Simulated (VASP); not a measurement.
# Al3InN4 (Cm) in VASP: single point with PBEsol

Aim: the single point of Al3InN4 with PBEsol.

All numbers are computed with VASP 6.6.1; they aren't measurements. Logs are shortened: lines on timing, memory, paths and dates and some standing lists are left out, and cuts for length are marked.

### Step 1. The cell of the first run

It takes space group Cm (No. 8, monoclinic). The conventional cell has a = 11.778 Å, b = 3.206 Å, c = 5.574 Å, α = 90.00°, β = 117.85°, γ = 90.00°. In (site symmetry m) has 4 N at 2.08 to 2.12 Å within 2.8 Å. Within 2.5 Å of Al (site symmetry m) lie 4 N at 1.86 to 1.97 Å. Within 2.5 Å of Al (site symmetry m) lie 4 N at 1.87 to 1.96 Å. Al (site symmetry m) has 4 N at 1.91 to 1.98 Å within 2.5 Å. Within 2.5 Å of N (site symmetry m) lie 3 Al at 1.92 Å and 1 In at 2.12 Å. N (site symmetry m) has 4 Al at 1.96 to 1.98 Å within 2.6 Å. N (site symmetry m) has 2 Al at 1.86 to 1.87 Å and 2 In at 2.08 Å within 2.5 Å. Within 2.5 Å of N (site symmetry m) lie 3 Al at 1.90 to 1.91 Å and 1 In at 2.11 Å.

### Step 2. Single point, PBEsol

File INCAR:

```
SYSTEM = Al3InN4
PREC     = Accurate       ! precision mode
ENCUT    = 600            ! plane-wave cutoff, eV
EDIFF    = 1E-6           ! SCF threshold, eV
ISMEAR   = 0              ! smearing method
SIGMA    = 0.02           ! smearing width, eV
LREAL    = .FALSE.        ! projectors in reciprocal space
LASPH    = .TRUE.         ! aspherical terms in the spheres
NELM     = 120            ! most SCF steps
ALGO     = Normal         ! electronic algorithm
ISIF     = 2              ! what is computed and relaxed
LWAVE    = .FALSE.        ! write WAVECAR
LCHARG   = .FALSE.        ! write CHGCAR
GGA      = PS             ! functional
NBANDS   = 31             ! bands
GGA_COMPAT= .FALSE.
```

File KPOINTS:

```
Automatic mesh
0
G
  6 4 6
  0 0 0
```

File POSCAR:

```
Al3InN4
1.0
   -3.2060516017      0.0000000000      0.0000000000
    0.0000000000      5.5736467517      0.0193378800
    1.6030258008     -2.8047157272     -5.2167370074
In Al N
1 3 4
Direct
   -0.0025120444      0.3268878309     -0.0050240889
    0.5008389905      0.8369540874      0.0016779810
    0.7538869509      0.4210169833      0.5077739018
    0.2432869696      0.9109467589      0.4865739392
    0.7939908208      0.1246784150      0.5879816417
    0.3118588115      0.6499019772      0.6237176229
    0.5745121365      0.2155460255      0.1490242731
    0.0601373646      0.7500679218      0.1202747293
```

Potentials or basis: VASP PAW PBE potentials, release 64 (In_d, Al, N).

Launch:

```sh
$ cat potpaw_PBE.64/In_d/POTCAR potpaw_PBE.64/Al/POTCAR potpaw_PBE.64/N/POTCAR > POTCAR
$ mpirun -np 1 vasp_std > vasp.out
```

OUTCAR:

```text
SYSTEM = Al3InN4
   PREC = Accurate
   ENCUT = 600
   EDIFF = 1E-6
   ISMEAR = 0
   LREAL = .FALSE.
   LASPH = .TRUE.
   NELM = 120
   ISIF = 2
   GGA = PS

 ion  position               nearest neighbor table
   1  0.997  0.327  0.995-   7 2.08   7 2.08   8 2.11   5 2.12   4 3.17   3 3.17   2 3.18   2 3.18
                             4 3.22   4 3.22   2 3.25   2 3.25   3 3.25   3 3.25
   2  0.501  0.837  0.002-   7 1.86   8 1.90   8 1.90   6 1.97   4 3.14   4 3.14   3 3.17   3 3.17
                             1 3.18   1 3.18   3 3.21   1 3.25   1 3.25   4 3.27
   3  0.754  0.421  0.508-   7 1.87   5 1.92   6 1.96   6 1.96   2 3.17   2 3.17   1 3.17   2 3.21
                             4 3.21   4 3.21   4 3.22   4 3.22   1 3.25   1 3.25
   4  0.243  0.911  0.487-   8 1.91   5 1.92   5 1.92   6 1.98   2 3.14   2 3.14   1 3.17   3 3.21
                             3 3.21   1 3.22   1 3.22   3 3.22   3 3.22   2 3.27
   5  0.794  0.125  0.588-   4 1.92   4 1.92   3 1.92   1 2.12
   6  0.312  0.650  0.624-   3 1.96   3 1.96   2 1.97   4 1.98
   7  0.575  0.216  0.149-   2 1.86   3 1.87   1 2.08   1 2.08
   8  0.060  0.750  0.120-   2 1.90   2 1.90   4 1.91   1 2.11

  LATTYP: Found a base centered monoclinic cell.
 ALAT       =    11.7779347439
 B/A-ratio  =     0.2722083006
 C/A-ratio  =     0.4732306996
 COS(beta)  =    -0.4671246778

  Lattice vectors:

 A1 = (  -1.6030258008,  -2.7689310245,   5.1973991274)
 A2 = (   1.6030258009,  -2.7689310245,   5.1973991274)
 A3 = (   0.0000000000,   5.5736467517,   0.0193378800)

Analysis of symmetry for initial positions (statically):
=====================================================================
 Subroutine PRICEL returns:
 Original cell was already a primitive cell.

 Routine SETGRP: Setting up the symmetry group for a
 base centered monoclinic supercell.

 Subroutine GETGRP returns: Found  2 space group operations
 (whereof  2 operations were pure point group operations)
 out of a pool of  4 trial point group operations.

The static configuration has the point symmetry C_1h.

Analysis of symmetry for dynamics (positions and initial velocities):
=====================================================================
 Subroutine PRICEL returns:
 Original cell was already a primitive cell.

 Routine SETGRP: Setting up the symmetry group for a
 base centered monoclinic supercell.

 Subroutine GETGRP returns: Found  2 space group operations
 (whereof  2 operations were pure point group operations)
 out of a pool of  4 trial point group operations.

The dynamic configuration has the point symmetry C_1h.

 Subroutine INISYM returns: Found  2 space group operations
 (whereof  2 operations are pure point group operations),
 and found     1 'primitive' translations

----------------------------------------------------------------------------------------

                                     Primitive cell

  volume of cell :      93.0461

  direct lattice vectors                    reciprocal lattice vectors
    -3.206051602  0.000000000  0.000000000    -0.311910139  0.000333159 -0.096024472
     0.000000000  5.573646752  0.019337880     0.000000000  0.179751046 -0.096640982
     1.603025801 -2.804715727 -5.216737007     0.000000000  0.000666318 -0.192048944

  length of vectors
     3.206051602  5.573680298  6.135997640     0.326356775  0.204083115  0.192050100

  position of ions in fractional coordinates (direct lattice)
     0.997487956  0.326887831  0.994975911
     0.500838991  0.836954087  0.001677981
     0.753886951  0.421016983  0.507773902
     0.243286970  0.910946759  0.486573939
     0.793990821  0.124678415  0.587981642
     0.311858812  0.649901977  0.623717623
     0.574512136  0.215546025  0.149024273
     0.060137365  0.750067922  0.120274729

  ion indices of the primitive-cell ions
   primitive index   ion index
                 1           1
                 2           2
                 3           3
                 4           4
                 5           5
                 6           6
                 7           7
                 8           8

----------------------------------------------------------------------------------------

 KPOINTS: Automatic mesh

Automatic generation of k-mesh.
 Grid dimensions read from file:
 generate k-points for:    6    4    6

 Generating k-lattice:

  Cartesian coordinates                     Fractional coordinates (reciprocal lattice)
    -0.051985023  0.000055526 -0.016004079     0.166666667  0.000000000  0.000000000
     0.000000000  0.044937761 -0.024160245     0.000000000  0.250000000  0.000000000
     0.000000000  0.000111053 -0.032008157     0.000000000 -0.000000000  0.166666667

  Length of vectors
     0.054392796  0.051020779  0.032008350

  Shift w.r.t. Gamma in fractional coordinates (k-lattice)
     0.000000000  0.000000000  0.000000000

 Subroutine IBZKPT returns following result:
 ===========================================

 Found     47 irreducible k-points:

 Following reciprocal coordinates:
            Coordinates               Weight
  0.000000  0.000000  0.000000      1.000000
  0.166667  0.000000 -0.000000      4.000000
  0.333333 -0.000000 -0.000000      4.000000
  0.500000 -0.000000  0.000000      2.000000
  0.000000  0.250000  0.000000      2.000000
  0.166667  0.250000  0.000000      4.000000
[... 16 lines left out ...]
  0.500000  0.250000  0.166667      4.000000
 -0.333333  0.250000  0.166667      4.000000
 [... further k-points ...]
   k-points           NKPTS =     47   k-points in BZ     NKDIM =     47   number of bands    NBANDS=     31
   number of dos      NEDOS =    301   number of ions     NIONS =      8
   total plane-waves  NPLWV =  67200
   dimension x,y,z NGX =    28 NGY =   48 NGZ =   50
   dimension x,y,z NGXF=    56 NGYF=   96 NGZF=  100
   ions per type =               1   3   4
   NGX,Y,Z   is equivalent  to a cutoff of  14.52, 14.32, 13.55 a.u.
   NGXF,Y,Z  is equivalent  to a cutoff of  29.04, 28.63, 27.09 a.u.
 SYSTEM =  Al3InN4
   PREC   = accura    normal or accurate (medium, high low for compatibility)
   ISTART =      0    job   : 0-new  1-cont  2-samecut
   ICHARG =      2    charge: 1-file 2-atom 10-const
   ISPIN  =      1    spin polarized calculation?
   LNONCOLLINEAR =      F non collinear calculations
   LSORBIT =      F    spin-orbit coupling
   LASPH  =      T    aspherical Exc in radial PAW
   ENCUT  =  600.0 eV  44.10 Ry    6.64 a.u.   6.40 11.13 12.26*2*pi/ulx,y,z
   NELM   =    120;   NELMIN=  2; NELMDL= -5     # of ELM steps
   EDIFF  = 0.1E-05   stopping-criterion for ELM
   LREAL  =      F    real-space projection
   EDIFFG = 0.1E-04   stopping-criterion for IOM
   NSW    =      0    number of steps for IOM
   IBRION =     -1    ionic relax: 0-MD 1-quasi-New 2-CG
   NFREE  =      0    steps in history (QN), initial steepest desc. (CG)
   ISIF   =      2    stress and relaxation
   ISYM   =      2    0-nonsym 1-usesym 2-fastsym
   POTIM  = 0.5000    time-step for ionic-motion
   TEBEG  =    0.0;   TEEND  =   0.0 temperature during run
   PSTRESS=    0.0 pullay stress
   NELECT =      42.0000    total number of electrons
   NUPDOWN=      -1.0000    fix difference up-down
   EMIN   =  10.00;   EMAX   =-10.00  energy-range for DOS
   EFERMI =   0.00;   METHOD = LEGACY
   ISMEAR =     0;   SIGMA  =   0.02  broadening in eV -4-tet -1-fermi 0-gaus
   EFERMI_NEDOS =   21; number of points for ismear=-14 and -15
   IALGO  =     38    algorithm
   IMIX   =      4    mixing-type and parameters
     AMIX     =   0.40;   BMIX     =  1.00
     AMIX_MAG =   1.60;   BMIX_MAG =  1.00
  volume/ion in A,a.u.               =      11.63        78.49
  Fermi-wavevector in a.u.,A,eV,Ry     =   1.255814  2.373144 21.457317  1.577068
  Thomas-Fermi vector in A             =   2.389552
   LORBIT       =      0    0 simple, 1 ext, 2 COOP (PROOUT), +10 PAW based schemes
   GGA     = PS    functional components
   LHFCALC =     F    Hartree Fock is set to
   AEXX    =    0.0000 exact exchange contribution
   IVDW    =     0    specifies the selected vdW correction
   LEPSILON=     F    determine dielectric tensor
   LRPA    =     F    only Hartree local field effects (RPA)
 non-spin polarized calculation
 Gauss-broadening in eV      SIGMA  =   0.02
  energy-cutoff  :      600.00
  volume of cell :       93.05
 maximum number of plane-waves:      3146
 NGX is ok and might be reduce to    28
   NGX = 13   NGY = 23   NGZ = 25

 number of electron      42.0000002 magnetization

 Free energy of the ion-electron system (eV)
  ---------------------------------------------------
  ext. energy  EPLUGINS =         0.00000000
  ---------------------------------------------------
  free energy    TOTEN  =       -57.96095293 eV

  energy without entropy =      -57.96095293  energy(sigma->0) =      -57.96095293

 E-fermi :   6.6270     XC(G=0): -11.1139

 val. band max:        6.4814165845   @ k =   0.0000   0.0000   0.0000
 cond. band min:       8.6937266359   @ k =   0.0000   0.0000   0.0000
 fundamental gap:      2.2123100514
 Fermi energy:         6.6270423410

 k-point     1 :       0.0000    0.0000    0.0000
  band No.  band energies     occupation
      1      -8.7606      2.00000
      2      -7.8581      2.00000
      3      -7.6785      2.00000
      4      -6.5997      2.00000
      5      -6.4019      2.00000
      6      -6.3749      2.00000
[... 23 lines left out ...]
     30      16.7347      0.00000
     31      16.7807      0.00000

 k-point     2 :       0.1667    0.0000   -0.0000
  band No.  band energies     occupation
      1      -8.5439      2.00000
      2      -7.8341      2.00000
      3      -7.6228      2.00000
      4      -6.6272      2.00000
      5      -6.3352      2.00000
      6      -6.2864      2.00000
[... 23 lines left out ...]
     30      16.0569      0.00000
     31      16.3106      0.00000

 k-point     3 :       0.3333   -0.0000   -0.0000
  band No.  band energies     occupation
      1      -8.1725      2.00000
      2      -7.7114      2.00000
      3      -7.4910      2.00000
      4      -6.5936      2.00000
      5      -6.3726      2.00000
      6      -6.2705      2.00000
[... 703 lines left out ...]
     30      15.9435      0.00000
     31      16.5122      0.00000

 k-point    24 :      -0.3333    0.2500    0.1667
  band No.  band energies     occupation
      1      -8.1583      2.00000
      2      -7.6872      2.00000
      3      -7.4521      2.00000
      4      -6.6310      2.00000
      5      -6.3647      2.00000
      6      -6.2621      2.00000
[... 23 lines left out ...]
     30      16.2154      0.00000
     31      16.6597      0.00000

 [... further k-points ...]
[... 5 lines left out ...]
  --------------------------------------------------------------------------------------
  -------------------------------------------------------------------------------------
  Total       -0.0356703     -0.0452720     -0.0448634     -0.0000000     -0.0018143     -0.0000000
  in kB       -0.6142133     -0.7795473     -0.7725117     -0.0000000     -0.0312414     -0.0000000
  external PRESSURE =      -0.7220908 kB  Pullay stress =       0.0000000 kB

 VOLUME and BASIS-vectors are now :
 -----------------------------------------------------------------------------
  energy-cutoff  :      600.00
  volume of cell :       93.05
      direct lattice vectors                 reciprocal lattice vectors
    -3.206051602  0.000000000  0.000000000    -0.311910139  0.000333159 -0.096024472
     0.000000000  5.573646752  0.019337880     0.000000000  0.179751046 -0.096640982
     1.603025801 -2.804715727 -5.216737007     0.000000000  0.000666318 -0.192048944

 POSITION                                       TOTAL-FORCE (eV/Angst)
 -----------------------------------------------------------------------------------
     -1.60303     -0.96867     -5.18421        -0.000000     -0.003701     -0.004371
     -1.60303      4.66018      0.00743         0.000000      0.000797      0.001884
     -1.60303      0.92244     -2.64078         0.000000      0.003324      0.000184
     -0.00000      3.71259     -2.52071        -0.000000     -0.002104     -0.002593
     -1.60303     -0.95421     -3.06493         0.000000     -0.000370      0.007843
     -0.00000      1.87297     -3.24120        -0.000000      0.000072     -0.003412
     -1.60303      0.78341     -0.77325        -0.000000     -0.005301     -0.003420
      0.00000      3.84328     -0.61294         0.000000      0.007284      0.003884
 -----------------------------------------------------------------------------------
    total drift:                               -0.000031      0.000678     -0.000980

  FREE ENERGIE OF THE ION-ELECTRON SYSTEM (eV)
  ---------------------------------------------------
  free  energy   TOTEN  =       -57.9609529325 eV

  energy  without entropy=      -57.9609529325  energy(sigma->0) =      -57.96095293
```

It took 6.5 min on 1 thread of Intel Xeon 8481C, shared host; peak memory 0.34 GiB.

What came out:

```
Free energy            : -57.9610 eV
Pressure               : -0.1 GPa
Largest force          : 0.008 eV/Å
Band gap on the k mesh : 2.21 eV
```

Forces on the atoms (eV/Å):
```
In   0.000 -0.004 -0.004
Al   0.000  0.001  0.002
Al   0.000  0.003  0.000
Al   0.000 -0.002 -0.003
N    0.000  0.000  0.008
N    0.000  0.000 -0.003
N    0.000 -0.005 -0.003
N    0.000  0.007  0.004
```

Levels at points of the mesh, in eV from the valence-band top:
```tsv
k point	band 17	band 18	band 19	band 20	band 21	band 22	band 23	band 24	band 25	band 26
(0.00, 0.00, 0.00)	-1.15	-1.06	-0.31	-0.22	0.00	2.21	4.24	4.71	5.24	7.74
(0.50, 0.00, 0.00)	-2.59	-2.32	-2.24	-1.46	-0.93	5.21	5.37	5.71	6.39	7.57
(0.00, 0.50, 0.00)	-1.53	-1.22	-1.08	-0.50	-0.29	4.33	4.77	6.09	6.64	6.93
(0.50, 0.50, 0.00)	-1.90	-1.73	-1.48	-1.38	-0.83	4.19	4.37	4.95	5.35	6.02
(0.00, 0.00, 0.50)	-1.18	-1.01	-0.98	-0.43	-0.02	4.20	4.73	5.11	5.57	6.62
(0.00, 0.50, 0.50)	-1.64	-1.23	-1.09	-0.71	-0.22	4.02	4.86	5.95	6.44	6.86
```

Caveat: the PAW data sets were made with another functional, which shifts forces and pressure a little; spin-orbit coupling is left out, which moves the levels of the heavy elements.
